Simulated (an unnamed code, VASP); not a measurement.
One calculation of SiO2, two programs

```
CELL_PARAMETERS angstrom
4.23317 0.00000 0.00000
0.00000 4.23317 0.00000
0.00000 0.00000 2.69349
ATOMIC_POSITIONS crystal
Si 0.00000 0.00000 0.00000
Si 0.50000 0.50000 0.50000
O 0.80684 0.19316 0.50000
O 0.30684 0.30684 0.00000
O 0.19316 0.80684 0.50000
O 0.69316 0.69316 0.00000
```

Alike in both runs: functional PBE0; k mesh 4 × 4 × 6; no spin polarisation.

|  | VASP | unnamed code |
| --- | --- | --- |
| version | VASP 6.6.1 | unnamed code |
| potentials or method | VASP PAW PBE potentials, release 64 (Si, O) | unnamed-code PAW |
| plane-wave cutoff (eV) | 520 | 420 |
| occupations | gaussian, width 0.01 eV | fixed |
| valence electrons in the cell | 32 | 32 |
| task | single point | band structure |

```csv
,VASP,unnamed code,unnamed code less VASP
gap on the k mesh at the Fermi level (eV),7.86,7.87,+0.004
least direct gap on the mesh (eV),7.86,7.87,+0.004
pressure (GPa),-11.5,-11.5,+0.04
"traceless stress, the component that is largest in VASP (GPa)",-1.50,-1.90,-0.400
rms of the force components (eV/Å),0.070,0.077,+0.0074
```

Atom by atom the forces differ by 0.007 eV/Å (rms over components).

Cost of the runs:

- unnamed code: 17 s of wall time on 1 NVIDIA H100 GPU, with 2 threads of an AMD EPYC 7R13 (Zen 3).

Each run was timed once on a shared host, so it is rough. A time includes anything else that the run computed. The unnamed code was a development build.
